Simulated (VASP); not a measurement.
# Si: single point with LDA

Crystal: Si.

```
CELL_PARAMETERS angstrom
3.81169 0.00000 0.00000
-1.90585 3.30102 0.00000
0.00000 0.00000 6.22552
ATOMIC_POSITIONS crystal
Si 0.33333 0.66667 0.99918
Si 0.66667 0.33333 0.49918
Si 0.33333 0.66667 0.37482
Si 0.66667 0.33333 0.87482
```

This cell differs from its parent crystal: strained cell.

| Quantity | Value |
| --- | --- |
| Program | VASP 6.6.1 |
| Task | single point |
| Functional | LDA |
| Potentials or basis | VASP PAW LDA potentials, release 64 (Si) |
| Cutoff | 500 eV |
| k mesh | 9 × 9 × 6 |
| Occupations | gaussian, width 0.02 eV |
| Spin | no spin polarisation |

```json
{
 "Pressure": "0.6 GPa",
 "Band gap on the k mesh": "0.26 eV (least direct gap 0.88 eV)"
}
```

Stress tensor (GPa, compression positive):
```
-0.16  0.00  0.00
 0.00 -0.16  0.00
 0.00  0.00  2.08
```

Levels at points of the mesh, in eV from the valence-band top:
| k point | band 4 | band 5 | band 6 | band 7 | band 8 | band 9 | band 10 | band 11 | band 12 | band 13 |
| --- | --- | --- | --- | --- | --- | --- | --- | --- | --- | --- |
| (0.00, 0.00, 0.00) | -1.60 | -1.60 | -0.27 | 0.00 | 0.00 | 0.88 | 1.91 | 1.91 | 2.53 | 3.63 |
| (0.00, 0.00, 0.50) | -4.20 | -0.98 | -0.98 | -0.98 | -0.98 | 1.70 | 1.70 | 2.92 | 2.92 | 2.92 |

Run time: 38 s on 1 thread of Intel(R) Xeon(R) Processor (Emerald Rapids) (shared host), peak memory 0.17 GiB.

Caveat: the cell differs from its parent crystal (strained cell). A k mesh can miss the band edges.
